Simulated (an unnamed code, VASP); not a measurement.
Ag in VASP and in the unnamed code

```
Ag
1.0
    -2.86706    0.00000    0.00000
     0.00000    0.00000   -4.69071
     0.00000   -4.96590    0.00000
Ag
4
Direct
  0.50000 0.77398 0.16667
  0.00000 0.72602 0.66667
  0.00000 0.27398 0.33333
  0.50000 0.22602 0.83333
```

Change from the starting cell: mode 7 (91.3 1/cm) frozen in, largest displacement +0.113 Å.

Alike in both runs: task single point; functional PBEsol; k mesh 20 × 14 × 12; occupations gaussian, width 0.15 eV; no spin polarisation.

|  | VASP | unnamed code |
| --- | --- | --- |
| version | VASP 6.6.1 | unnamed code |
| potentials or method | VASP PAW PBE potentials, release 64 (Ag) | scalar-relativistic, plane waves, PAW |
| plane-wave cutoff (eV) | 500 | 420 |
| valence electrons in the cell | 44 | 76 |

```tsv
	VASP	unnamed code	unnamed code less VASP
gap on the k mesh at the Fermi level (eV)	none	none	-
pressure (GPa)	0.7	0.9	+0.19
traceless stress, the component that is largest in VASP (GPa)	1.28	1.29	+0.017
rms of the force components (eV/Å)	0.259	0.262	+0.0031
```

VASP's potentials were made for PBE, not for PBEsol. Atom by atom the forces differ by 0.003 eV/Å (rms over components). A gap of «none» marks a metal or a gap that the smearing closes. VASP's potentials hold 44 valence electrons a cell and the unnamed code's 76, so a difference there can come from the potentials and not from the codes.

Time and hardware:

|  | VASP | unnamed code |
| --- | --- | --- |
| wall time | not given | 36 s |
| run on | 1 core | 2 threads |
| processor | Intel Xeon 6975P-C (Granite Rapids) | Arm Neoverse V1 |
| launch command | `mpirun -np 1 vasp_std > vasp.out` | `dft run input.yaml --threads 2 --pin off --max-ram 5120MiB --backend cpu --events-out ev --progress --plain --runs-dir out` |

Each time is that of a single run on a shared host, so it is rough. A time includes anything else that the run computed. The unnamed code was a development build. These times show the scale of the cost.
